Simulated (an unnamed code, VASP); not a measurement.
## Two plane-wave programs on Sn2Sb

```
CELL_PARAMETERS angstrom
4.58147 0.00000 0.00000
0.00000 4.58147 0.00000
0.00000 0.00000 6.99042
ATOMIC_POSITIONS crystal
Sn 0.00000 0.00000 0.00000
Sn 0.50000 0.50000 0.00000
Sn 0.00000 0.50000 0.27000
Sn 0.50000 0.00000 0.73000
Sb 0.00000 0.50000 0.70000
Sb 0.50000 0.00000 0.30000
```

Alike in both runs: task relaxation of cell and atoms; functional PBE; k mesh 4 × 4 × 4; occupations gaussian, width 0.1 eV; no spin polarisation.

|  | VASP | unnamed code |
| --- | --- | --- |
| version | VASP 6.6.1 | unnamed code |
| potentials or method | VASP PAW PBE potentials, release 64 (Sn_d, Sb), cutoff 600 eV | scalar-relativistic, plane waves, PAW |
| valence electrons in the cell | 66 | 86 |

```csv
,VASP,unnamed code,unnamed code less VASP
"gap on the k mesh at the Fermi level, each at its own relaxed structure (eV)",none,none,-
relaxed volume (Å³/atom),30.42,30.37,-0.043
relaxed length of the cell vector where the two differ most in proportion (Å),7.137,7.152,+0.0155
```

A gap of «none» marks a metal or a gap that the smearing closes. VASP's potentials hold 66 valence electrons a cell and the unnamed code's 86, so a difference there can come from the potentials and not from the codes.

Spin-orbit coupling is off throughout. Noted on VASP's run: the volume moved by over 15 %.

Time and hardware:

|  | VASP | unnamed code |
| --- | --- | --- |
| wall time | not given | 74 s |
| run on | 1 core | 1 thread |
| processor | Intel Xeon Platinum 8488C (Sapphire Rapids) | Arm Neoverse V1 |
| launch command | `mpirun -np 1 vasp_std > vasp.out` | `dft run input.yaml --threads 1 --pin off --max-ram 2560MiB --backend cpu --events-out ev --progress --plain --runs-dir out` |

Each run was timed once on a host shared with other jobs, which can slow it. The unnamed code's time covers its whole relaxation, of 7 steps. The unnamed code was a development build. These times show the scale of the cost.
